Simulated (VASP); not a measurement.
## TaSi2: single point with PBE

TaSi2:

```xyz
9
Lattice="5.0095 -0.0758 0.5925 -0.0497 5.8580 0.0522 0.5556 0.0864 5.0144" Properties=species:S:1:pos:R:3 pbc="T T T"
Ta    4.5840    1.8062    3.1767
Ta    4.9199   -0.0012    0.6423
Ta    2.1125    0.0776    2.2701
Si    3.1798    1.9486    0.7557
Si    1.8129    3.3507    2.0874
Si    2.9537    5.5439    4.8025
Si    4.5989    4.8034    3.1670
Si    0.0840    3.3467    0.3456
Si    1.9838    2.0324    4.0052
```

```
Program                 : VASP 6.6.1
Task                    : single point
Functional              : PBE
Potentials or basis     : VASP PAW PBE potentials, release 64 (Ta_pv, Si)
Cutoff                  : 520 eV
k mesh                  : 7 × 6 × 7
Occupations             : gaussian, width 0.1 eV
Spin                    : no spin polarisation
Dipole correction       : no
k mesh for the DOS      : 11 × 9 × 11
Occupations for the DOS : tetrahedron
Further INCAR settings  : ALGO = Fast; EDIFF = 1e-06; NBANDS = 38
```

```json
{
 "Valence electrons inside the program's atomic spheres": "Ta 8.76, 8.89 (each value once); Si 1.71, 1.65, 1.60 (each value once)"
}
```

Levels at points of the mesh, in eV from the Fermi level:
```
           k point  band 25  band 26  band 27  band 28  band 29  band 30  band 31  band 32
(0.00, 0.00, 0.00)    -1.28    -1.27    -1.02    -0.81    -0.57    -0.14     1.09     1.14
```

Run time: 37 min on 1 thread of Oxide Virtual Turin-like Processor (shared host), peak memory 1.9 GiB.

Caveat: spin-orbit coupling is left out, which moves the levels of the heavy elements; an odd number of electrons without spin polarisation forces a metal; a magnetic or distorted state may lie lower.
